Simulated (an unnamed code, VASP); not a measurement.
Two plane-wave programs on CaH5

Contents of INCAR:

```
  PREC = Accurate
  ENCUT = 600
  EDIFF = 1E-7
  ISMEAR = 0
  SIGMA = 0.1
  LREAL = False
  LASPH = True
  NELM = 60
  ALGO = Normal
  ISIF = 3
  LWAVE = False
  LCHARG = False
  GGA = PE
  IBRION = 2
  NSW = 90
  EDIFFG = -0.04
```

File KPOINTS:

```
Automatic mesh
0
Gamma
  4 4 4
```

The input POSCAR:

```
CaH5
1.0
    3.1616666200     -2.9964176400      0.0000000000
    3.1616666200      2.9964176400      0.0000000000
   -1.0617163200      0.0000000000      4.1059936100
Ca H
1 5
Direct
    0.7322519600      0.2677480400      0.0000000000
    0.8066590100      0.9719172300      0.3522859400
    0.0280827700      0.1933409900      0.6477140600
    0.1978355400      0.9061170600      0.3456491300
    0.0938829400      0.8021644600      0.6543508700
    0.0539774100      0.9460225900      0.0000000000
```

Input for the unnamed code:

```yaml
crystal:
  lattice:
    - [3.16166662, -2.99641764, 0.0]
    - [3.16166662, 2.99641764, 0.0]
    - [-1.06171632, 0.0, 4.10599361]
  atoms:
    - { symbol: Ca, position: [0.73225196, 0.26774804, 0.0] }
    - { symbol: H, position: [0.80665901, 0.97191723, 0.35228594] }
    - { symbol: H, position: [0.02808277, 0.19334099, 0.64771406] }
    - { symbol: H, position: [0.19783554, 0.90611706, 0.34564913] }
    - { symbol: H, position: [0.09388294, 0.80216446, 0.65435087] }
    - { symbol: H, position: [0.05397741, 0.94602259, 0.0] }
basis:
  ecutwfc: 420
kpoints:
  mp_grid: { grid: [4, 4, 4] }
hamiltonian:
  xc: pbe
scf:
  occupations: { method: gaussian, width: 0.1 }
  lower_state_search: "off"
output:
  forces: true
  stress: true
  eigenvalues: true
relax:
  adjacent_minimum: "off"
  f_tol: 0.04
  max_steps: 70
  cell: { stress_tol: 0.4 }
```

Alike in both runs: task relaxation of cell and atoms; functional PBE; k mesh 4 × 4 × 4; occupations gaussian, width 0.1 eV; no spin polarisation.

|  | VASP | unnamed code |
| --- | --- | --- |
| version | VASP 6.6.1 | unnamed code |
| potentials or method | VASP PAW PBE potentials, release 64 (Ca_sv, H), cutoff 600 eV | scalar-relativistic, plane waves, PAW |
| valence electrons in the cell | 15 | 15 |

VASP gave:

| Property | Result |
| --- | --- |
| gap on the k mesh at the Fermi level, each at its own relaxed structure (eV) | none |
| relaxed volume (Å³/atom) | 8.05 |
| relaxed length of the cell vector where the two differ most in proportion (Å) | 3.898 |

**Question.** What did the unnamed code give for the same quantities?

**Answer.** gap on the k mesh at the Fermi level, each at its own relaxed structure (eV): none; relaxed volume (Å³/atom): 8.80; relaxed length of the cell vector where the two differ most in proportion (Å): 4.332.

A gap of «none» marks a metal or a gap that the smearing closes. One of these differences is far larger than is usual between the two programs; its cause wasn't traced.

The k mesh is coarse, so the values compare programs but aren't converged. Noted on VASP's run: the volume moved by over 15 %.

How long it took:

- unnamed code: 40 s of wall time on 1 thread of an Intel Xeon at 2.8 GHz (Skylake/Cascade Lake), started by `dft run input.yaml --threads 1 --pin off --max-ram 2560MiB --backend cpu --events-out ev --progress --plain --runs-dir out`.

Each time is that of a single run on a host shared with other jobs, which can slow it. The unnamed code's time covers its whole relaxation, of 22 steps. The unnamed code was a development build. These times show the scale of the cost.
